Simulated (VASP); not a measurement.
# CdTeH2 in VASP: notebook

The runs below take CdTeH2 through single point, with PBE+D3(BJ).

Everything below comes from runs of VASP 6.6.1. Logs are shortened: lines on timing, memory, paths and dates and some standing lists are left out, and cuts for length are marked.

## Step 1: The cell of the first run

The cell holds a slab with vacuum, 4 atoms: a = 4.680 Å, b = 4.680 Å, c = 18.530 Å, α = 90.00°, β = 90.00°, γ = 120.00°.

## Step 2: Single point, PBE+D3(BJ)

Contents of INCAR:

```
SYSTEM = CdTeH2
PREC = Accurate
ENCUT = 400
EDIFF = 1E-6
ISMEAR = 0
SIGMA = 0.05
LREAL = .FALSE.
LASPH = .TRUE.
NELM = 120
ALGO = Normal
ISIF = 2
LWAVE = .FALSE.
LCHARG = .FALSE.
LDIPOL = .TRUE.
IDIPOL = 3
DIPOL = 0.5 0.5 0.249
GGA = PE
IVDW = 12
NBANDS = 18
GGA_COMPAT = .FALSE.
NELMDL = -8
```

Contents of KPOINTS:

```
regular mesh
0
G
  6 6 1
  0 0 0
```

Contents of POSCAR:

```
CdTeH2
1.0
    4.6795477151      0.0000000000      0.0000000000
   -2.3397738575      4.0526071995      0.0000000000
    0.0000000000      0.0000000000     18.5299487853
Cd Te H
1 1 2
Direct
    0.3333333333      0.6666666667      0.2444663414
    0.6666666667      0.3333333333      0.2158667596
   -0.1140623745      0.1140623745      0.2687513518
    0.1140623745     -0.1140623745      0.2687513518
```

Potentials or basis: VASP PAW PBE potentials, release 64 (Cd, Te, H).

Command:

```
cat potpaw_PBE.64/Cd/POTCAR potpaw_PBE.64/Te/POTCAR potpaw_PBE.64/H/POTCAR > POTCAR
mpirun -np 1 vasp_std > vasp.out
```

OUTCAR:

```text
SYSTEM = CdTeH2
   PREC = Accurate
   ENCUT = 400
   EDIFF = 1E-6
   ISMEAR = 0
   LREAL = .FALSE.
   LASPH = .TRUE.
   NELM = 120
   ISIF = 2
   GGA = PE
   IVDW = 12
   NELMDL = -8
 IVDW          = 12

 ion  position               nearest neighbor table
   1  0.333  0.667  0.244-   4 1.83   2 2.75   2 2.75   2 2.75
   2  0.667  0.333  0.216-   3 2.03   1 2.75   1 2.75   1 2.75
   3  0.886  0.114  0.269-   2 2.03
   4  0.114  0.886  0.269-   1 1.83

  LATTYP: Found a hexagonal cell.
 ALAT       =     4.6795477151
 C/A-ratio  =     3.9597734468

  Lattice vectors:

 A1 = (   4.6795477151,   0.0000000000,   0.0000000000)
 A2 = (  -2.3397738575,   4.0526071995,   0.0000000000)
 A3 = (   0.0000000000,   0.0000000000,  18.5299487853)

Analysis of symmetry for initial positions (statically):
=====================================================================
 Subroutine PRICEL returns:
 Original cell was already a primitive cell.

 Routine SETGRP: Setting up the symmetry group for a
 hexagonal supercell.

 Subroutine GETGRP returns: Found  2 space group operations
 (whereof  2 operations were pure point group operations)
 out of a pool of 24 trial point group operations.

The static configuration has the point symmetry C_1h.

Analysis of symmetry for dynamics (positions and initial velocities):
=====================================================================
 Subroutine PRICEL returns:
 Original cell was already a primitive cell.

 Routine SETGRP: Setting up the symmetry group for a
 hexagonal supercell.

 Subroutine GETGRP returns: Found  2 space group operations
 (whereof  2 operations were pure point group operations)
 out of a pool of 24 trial point group operations.

The dynamic configuration has the point symmetry C_1h.

 Subroutine INISYM returns: Found  2 space group operations
 (whereof  2 operations are pure point group operations),
 and found     1 'primitive' translations

----------------------------------------------------------------------------------------

                                     Primitive cell

  volume of cell :     351.4088

  direct lattice vectors                    reciprocal lattice vectors
     4.679547715  0.000000000  0.000000000     0.213695866  0.123377366  0.000000000
    -2.339773857  4.052607199  0.000000000     0.000000000  0.246754731  0.000000000
     0.000000000  0.000000000 18.529948785     0.000000000  0.000000000  0.053966690

  length of vectors
     4.679547715  4.679547715 18.529948785     0.246754731  0.246754731  0.053966690

  position of ions in fractional coordinates (direct lattice)
     0.333333333  0.666666667  0.244466341
     0.666666667  0.333333333  0.215866760
     0.885937625  0.114062375  0.268751352
     0.114062375  0.885937625  0.268751352

  ion indices of the primitive-cell ions
   primitive index   ion index
                 1           1
                 2           2
                 3           3
                 4           4

----------------------------------------------------------------------------------------

 KPOINTS: regular mesh

Automatic generation of k-mesh.
 Grid dimensions read from file:
 generate k-points for:    6    6    1

 Generating k-lattice:

  Cartesian coordinates                     Fractional coordinates (reciprocal lattice)
     0.035615978  0.020562894  0.000000000     0.166666667 -0.000000000  0.000000000
     0.000000000  0.041125789  0.000000000     0.000000000  0.166666667  0.000000000
     0.000000000  0.000000000  0.053966690     0.000000000  0.000000000  1.000000000

  Length of vectors
     0.041125789  0.041125789  0.053966690

  Shift w.r.t. Gamma in fractional coordinates (k-lattice)
     0.000000000  0.000000000  0.000000000

 Subroutine IBZKPT returns following result:
 ===========================================

 Found     13 irreducible k-points:

 Following reciprocal coordinates:
            Coordinates               Weight
  0.000000  0.000000  0.000000      1.000000
  0.166667 -0.000000  0.000000      4.000000
 -0.166667  0.166667  0.000000      2.000000
  0.333333 -0.000000  0.000000      4.000000
 -0.333333  0.333333  0.000000      2.000000
  0.500000  0.000000  0.000000      2.000000
  0.500000  0.500000  0.000000      1.000000
  0.166667  0.166667  0.000000      2.000000
 -0.166667  0.333333  0.000000      4.000000
  0.333333  0.166667  0.000000      4.000000
 -0.166667  0.500000  0.000000      4.000000
  0.500000  0.333333  0.000000      4.000000
  0.333333  0.333333  0.000000      2.000000
   k-points           NKPTS =     13   k-points in BZ     NKDIM =     13   number of bands    NBANDS=     18
   number of dos      NEDOS =    301   number of ions     NIONS =      4
   total plane-waves  NPLWV = 129024
   dimension x,y,z NGX =    32 NGY =   32 NGZ =  126
   dimension x,y,z NGXF=    64 NGYF=   64 NGZF=  252
   ions per type =               1   1   2
   NGX,Y,Z   is equivalent  to a cutoff of  11.37, 11.37, 11.30 a.u.
   NGXF,Y,Z  is equivalent  to a cutoff of  22.74, 22.74, 22.61 a.u.
 SYSTEM =  CdTeH2
   PREC   = accura    normal or accurate (medium, high low for compatibility)
   ISTART =      0    job   : 0-new  1-cont  2-samecut
   ICHARG =      2    charge: 1-file 2-atom 10-const
   ISPIN  =      1    spin polarized calculation?
   LNONCOLLINEAR =      F non collinear calculations
   LSORBIT =      F    spin-orbit coupling
   LASPH  =      T    aspherical Exc in radial PAW
   ENCUT  =  400.0 eV  29.40 Ry    5.42 a.u.   7.63  7.63 30.22*2*pi/ulx,y,z
   NELM   =    120;   NELMIN=  2; NELMDL= -8     # of ELM steps
   EDIFF  = 0.1E-05   stopping-criterion for ELM
   LREAL  =      F    real-space projection
   EDIFFG = 0.1E-04   stopping-criterion for IOM
   NSW    =      0    number of steps for IOM
   IBRION =     -1    ionic relax: 0-MD 1-quasi-New 2-CG
   NFREE  =      0    steps in history (QN), initial steepest desc. (CG)
   ISIF   =      2    stress and relaxation
   ISYM   =      2    0-nonsym 1-usesym 2-fastsym
   POTIM  = 0.5000    time-step for ionic-motion
   TEBEG  =    0.0;   TEEND  =   0.0 temperature during run
   PSTRESS=    0.0 pullay stress
   NELECT =      20.0000    total number of electrons
   NUPDOWN=      -1.0000    fix difference up-down
   EMIN   =  10.00;   EMAX   =-10.00  energy-range for DOS
   EFERMI =   0.00;   METHOD = LEGACY
   ISMEAR =     0;   SIGMA  =   0.05  broadening in eV -4-tet -1-fermi 0-gaus
   EFERMI_NEDOS =   21; number of points for ismear=-14 and -15
   IALGO  =     38    algorithm
   IMIX   =      4    mixing-type and parameters
     AMIX     =   0.40;   BMIX     =  1.00
     AMIX_MAG =   1.60;   BMIX_MAG =  1.00
  volume/ion in A,a.u.               =      87.85       592.86
  Fermi-wavevector in a.u.,A,eV,Ry     =   0.629720  1.189998  5.395348  0.396547
  Thomas-Fermi vector in A             =   1.692106
   LORBIT       =      0    0 simple, 1 ext, 2 COOP (PROOUT), +10 PAW based schemes
   GGA     = PE    functional components
   LHFCALC =     F    Hartree Fock is set to
   AEXX    =    0.0000 exact exchange contribution
   IVDW    =    12    specifies the selected vdW correction
   LEPSILON=     F    determine dielectric tensor
   LRPA    =     F    only Hartree local field effects (RPA)
 non-spin polarized calculation
 Gauss-broadening in eV      SIGMA  =   0.05
  energy-cutoff  :      400.00
  volume of cell :      351.41
 maximum number of plane-waves:      6399
 NGX is ok and might be reduce to    32
   NGX = 15   NGY = 15   NGZ = 61

 dipolmoment           0.000000      0.000000      0.003870 electrons x Angstroem

 number of electron      20.0000008 magnetization

 dipolmoment           0.000000      0.000000     -0.032406 electrons x Angstroem

 Free energy of the ion-electron system (eV)
  ---------------------------------------------------
  ext. energy  EPLUGINS =         0.00000000
  ---------------------------------------------------
  free energy    TOTEN  =        -7.67623466 eV

  energy without entropy =       -7.67154976  energy(sigma->0) =       -7.67389221

 E-fermi :  -2.4024     XC(G=0):  -2.4374

 val. band max:       -2.4081701891   @ k =   0.3333   0.3333   0.0000
 cond. band min:      -2.3994337947   @ k =   0.1667  -0.0000   0.0000
 fundamental gap:      0.0087363945
 Fermi energy:        -2.4023735899

 k-point     1 :       0.0000    0.0000    0.0000
  band No.  band energies     occupation
      1     -15.0502      2.00000
      2     -12.2528      2.00000
      3     -11.9667      2.00000
      4     -11.6536      2.00000
      5     -11.6515      2.00000
      6     -11.4931      2.00000
[... 10 lines left out ...]
     17       2.3058      0.00000
     18       3.2851      0.00000

 k-point     2 :       0.1667   -0.0000    0.0000
  band No.  band energies     occupation
      1     -14.9286      2.00000
      2     -12.2186      2.00000
      3     -11.9643      2.00000
      4     -11.6707      2.00000
      5     -11.6514      2.00000
      6     -11.4743      2.00000
[... 10 lines left out ...]
     17       2.5596      0.00000
     18       3.5131      0.00000

 k-point     3 :      -0.1667    0.1667    0.0000
  band No.  band energies     occupation
      1     -14.9361      2.00000
      2     -12.2608      2.00000
      3     -11.9324      2.00000
      4     -11.6679      2.00000
      5     -11.6549      2.00000
      6     -11.4878      2.00000
[... 10 lines left out ...]
     17       2.2407      0.00000
     18       3.5186      0.00000

 k-point     4 :       0.3333   -0.0000    0.0000
  band No.  band energies     occupation
      1     -14.6663      2.00000
      2     -12.1301      2.00000
      3     -11.8914      2.00000
      4     -11.6969      2.00000
      5     -11.6505      2.00000
      6     -11.4737      2.00000
[... 144 lines left out ...]
      4     -11.7015      2.00000
      5     -11.6571      2.00000
      6     -11.4477      2.00000
[... 10 lines left out ...]
     17       3.5323      0.00000
     18       3.8503      0.00000

 k-point    12 :       0.5000    0.3333    0.0000
  band No.  band energies     occupation
      1     -14.5754      2.00000
      2     -12.0365      2.00000
      3     -11.8511      2.00000
      4     -11.6976      2.00000
      5     -11.6630      2.00000
      6     -11.4799      2.00000
[... 10 lines left out ...]
     17       3.5178      0.00000
     18       3.8516      0.00000

 k-point    13 :       0.3333    0.3333    0.0000
  band No.  band energies     occupation
      1     -14.4912      2.00000
      2     -12.0236      2.00000
      3     -11.8185      2.00000
      4     -11.6948      2.00000
      5     -11.6726      2.00000
      6     -11.3599      2.00000
[... 10 lines left out ...]
     17       3.7564      0.00000
     18       4.2252      0.00000

------------------------ aborting loop because EDIFF is reached ----------------------------------------

 vacuum level on the upper side and lower side of the slab       (xc-potential included)        -0.294        -0.004

 Edisp (eV)   -0.44092

 E8    (eV) :    -0.1915

  FORCE on cell =-STRESS in cart. coord.  units (eV):
  Direction    XX          YY          ZZ          XY          YZ          ZX
  --------------------------------------------------------------------------------------
  -------------------------------------------------------------------------------------
  Total       1.15570     4.45823     0.14364     2.86007     0.23192    -0.40170
  in kB       5.26917    20.32638     0.65489    13.03993     1.05740    -1.83147
  external pressure =        8.75 kB  Pullay stress =        0.00 kB

 VOLUME and BASIS-vectors are now :
 -----------------------------------------------------------------------------
  energy-cutoff  :      400.00
  volume of cell :      351.41
      direct lattice vectors                 reciprocal lattice vectors
     4.679547715  0.000000000  0.000000000     0.213695866  0.123377366  0.000000000
    -2.339773857  4.052607199  0.000000000     0.000000000  0.246754731  0.000000000
     0.000000000  0.000000000 18.529948785     0.000000000  0.000000000  0.053966690

 POSITION                                       TOTAL-FORCE (eV/Angst)
 -----------------------------------------------------------------------------------
     -0.00000      2.70174      4.52995         0.296913     -0.171423     -0.209640
      2.33977      1.35087      4.00000         0.274441     -0.158449     -0.283424
      3.87891      0.46225      4.97995         0.432040     -0.249438      0.018313
     -1.53913      3.59036      4.97995        -1.003394      0.579310      0.474752
 -----------------------------------------------------------------------------------
    total drift:                                0.000009     -0.000005     -0.000595

  FREE ENERGIE OF THE ION-ELECTRON SYSTEM (eV)
  ---------------------------------------------------
  free  energy   TOTEN  =        -8.1171525330 eV

  energy  without entropy=       -8.1124676335  energy(sigma->0) =       -8.11481008

 vacuum level on the upper side and lower side of the slab         1.279         1.570
```

It took 92 s on 1 thread of Intel Xeon 8481C, shared host; peak memory 0.38 GiB.

What came out:

- Free energy: -8.1172 eV
- Largest force: 1.252 eV/Å
- Band gap on the k mesh: zero (bands 10 and 11 overlap by 0.62 eV)
- Dispersion energy per atom: -0.110 eV

Forces on the atoms (eV/Å):
```
Cd   0.297 -0.171 -0.210
Te   0.274 -0.158 -0.283
H    0.432 -0.249  0.018
H   -1.003  0.579  0.475
```

Caveat: spin-orbit coupling is left out, which moves the levels of the heavy elements.

## Step 3: Single point, PBE+D3(BJ)

Contents of INCAR:

```
SYSTEM = CdTeH2
PREC = Accurate ; ENCUT = 400
EDIFF = 1E-6 ; ISMEAR = 0
SIGMA = 0.05 ; LREAL = .False.
LASPH = .True. ; NELM = 120
ALGO = Normal ; ISIF = 2
LWAVE = .False. ; LCHARG = .False.
LDIPOL = .True. ; IDIPOL = 3
DIPOL = 0.5 0.5 0.267 ; GGA = PE
IVDW = 12 ; NBANDS = 18
GGA_COMPAT = .False. ; NELMDL = -8
```

Contents of KPOINTS:

```
Automatic mesh
0
Gamma
  6 6 1
  0 0 0
```

Edit POSCAR of step 2 so:

```diff
@@ -10,3 +10,3 @@
     0.6666666667      0.3333333333      0.2158667596
-   -0.1140623745      0.1140623745      0.2687513518
-    0.1140623745     -0.1140623745      0.2687513518
+   -0.1634750094      0.1634750094      0.3032900334
+    0.1634750094     -0.1634750094      0.3032900334
```

Potentials or basis: VASP PAW PBE potentials, release 64 (Cd, Te, H).

Command:

```
cat potpaw_PBE.64/Cd/POTCAR potpaw_PBE.64/Te/POTCAR potpaw_PBE.64/H/POTCAR > POTCAR
mpirun -np 1 vasp_std > vasp.out
```

Run time: 82 s. Hardware: 1 thread of Intel Xeon 8481C, shared host; peak memory 0.38 GiB.

The run converged. Its results:

| Item | Value |
| --- | --- |
| Free energy | -8.1663 eV |
| Largest force | 1.842 eV/Å |
| Band gap on the k mesh | 0.21 eV (least direct gap 0.58 eV) |
| Dispersion energy per atom | -0.110 eV |

Forces in eV/Å, atoms in the order of the input:
```
Cd   0.250 -0.145  0.437
Te   1.050 -0.606  0.219
H   -1.091  0.630 -1.344
H   -0.209  0.121  0.687
```

Levels at points of the mesh, in eV from the valence-band top:
```
           k point  band 6  band 7  band 8  band 9  band 10  band 11  band 12  band 13  band 14  band 15
(0.00, 0.00, 0.00)   -8.49   -4.80   -1.79   -1.47    -1.29     0.30     1.70     3.62     3.88     4.52
(0.50, 0.00, 0.00)   -8.49   -5.66   -4.17   -2.43    -0.58     0.68     2.25     4.46     5.42     5.54
(0.50, 0.50, 0.00)   -8.60   -5.77   -3.10   -2.55    -1.76     0.21     3.59     4.23     5.32     6.10
```

Caveat: spin-orbit coupling is left out, which moves the levels of the heavy elements.
